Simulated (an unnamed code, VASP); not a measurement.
**B2Ru3 in VASP and in the unnamed code**

```
B Ru
1.0
    -2.33333    2.33333    2.92428
     2.33333   -2.33333    2.92428
     2.33333    2.33333   -2.92428
B Ru
2 3
Direct
  0.86317 0.86317 0.00000
  0.13683 0.13683 0.00000
  0.50000 0.50000 0.00000
  0.50000 0.00000 0.50000
  0.00000 0.50000 0.50000
```

Alike in both runs: functional PBE; k mesh 5 × 5 × 5; occupations gaussian, width 0.2 eV; no spin polarisation.

The unnamed code relaxed the structure, and its values are those at the end. VASP's run is a single point on that final structure, the one shown.

|  | VASP | unnamed code |
| --- | --- | --- |
| version | VASP 6.6.1 | unnamed code |
| potentials or method | VASP PAW PBE potentials, release 64 (B, Ru_pv) | scalar-relativistic, plane waves, PAW |
| plane-wave cutoff (eV) | 500 | 420 |
| valence electrons in the cell | 48 | 54 |

|  | VASP | unnamed code | unnamed code less VASP |
| --- | --- | --- | --- |
| gap on the k mesh at the Fermi level (eV) | none | none | - |
| pressure (GPa) | 0.4 | 0.2 | -0.19 |
| rms of the force components (eV/Å) | 0.008 | 0.000 | -0.0074 |

A gap of «none» marks a metal or a gap that the smearing closes. The functional is the same, so the differences come from potentials, cutoffs and numerics. VASP's potentials hold 48 valence electrons a cell and the unnamed code's 54, so a difference there can come from the potentials and not from the codes.

The k mesh is coarse, so the values compare programs but aren't converged.

Run times:

|  | VASP | unnamed code |
| --- | --- | --- |
| wall time | not given | 19 s |
| run on | 1 core | 1 thread |
| processor | Intel Xeon 8259CL | Intel Xeon Platinum 8259CL (Skylake/Cascade Lake) |
| launch command | `mpirun -np 1 vasp_std > vasp.out` | `dft run input.yaml --threads 1 --pin off --max-ram 2560MiB --backend cpu --events-out ev --progress --plain --runs-dir out` |

Each time is that of a single run on a shared host, so it is rough. The unnamed code's time covers its whole relaxation, of 8 steps. The unnamed code was a development build.
